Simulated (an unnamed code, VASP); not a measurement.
## Sn2Te3Se: VASP beside the unnamed code

```
CELL_PARAMETERS angstrom
10.17210 0.00000 0.00000
-5.08605 8.80930 0.00000
0.00000 0.00000 3.07584
ATOMIC_POSITIONS crystal
Sn 0.33333 0.66667 0.50000
Sn 0.66667 0.33333 0.50000
Te 0.50000 0.00000 0.50000
Te 0.00000 0.50000 0.50000
Te 0.50000 0.50000 0.50000
Se 0.00000 0.00000 0.50000
```

Alike in both runs: functional PBE; k mesh 3 × 3 × 4; occupations gaussian, width 0.1 eV; no spin polarisation.

The unnamed code relaxed the structure, and its values are those at the end. VASP's run is a single point on that final structure, the one shown.

```csv
,VASP,unnamed code
version,VASP 6.6.1,unnamed code
potentials or method,"VASP PAW PBE potentials, release 64 (Sn_d, Te, Se)","scalar-relativistic, plane waves, PAW"
plane-wave cutoff (eV),520,420
valence electrons in the cell,52,92
```

```tsv
	VASP	unnamed code	unnamed code less VASP
gap on the k mesh at the Fermi level (eV)	none	none	-
pressure (GPa)	0.0	0.0	+0.01
```

A gap of «none» marks a metal or a gap that the smearing closes. With one functional, cell and mesh, what is left measures potentials, basis and numerics. VASP's potentials hold 52 valence electrons a cell and the unnamed code's 92, so a difference there can come from the potentials and not from the codes.

The k mesh is coarse, so the values compare programs but aren't converged. Neither program's run includes spin-orbit coupling.

Cost of the runs:

- unnamed code: 5.2 min of wall time on 1 thread of an Intel Xeon at 2.7 GHz, started by `dft run input.yaml --threads 1 --pin off --max-ram 2560MiB --backend cpu --events-out ev --progress --plain --runs-dir out`.

Each time is that of a single run on a host shared with other jobs, which can slow it. The unnamed code's time covers its whole relaxation, of 24 steps. The unnamed code was a development build. These times show the scale of the cost.
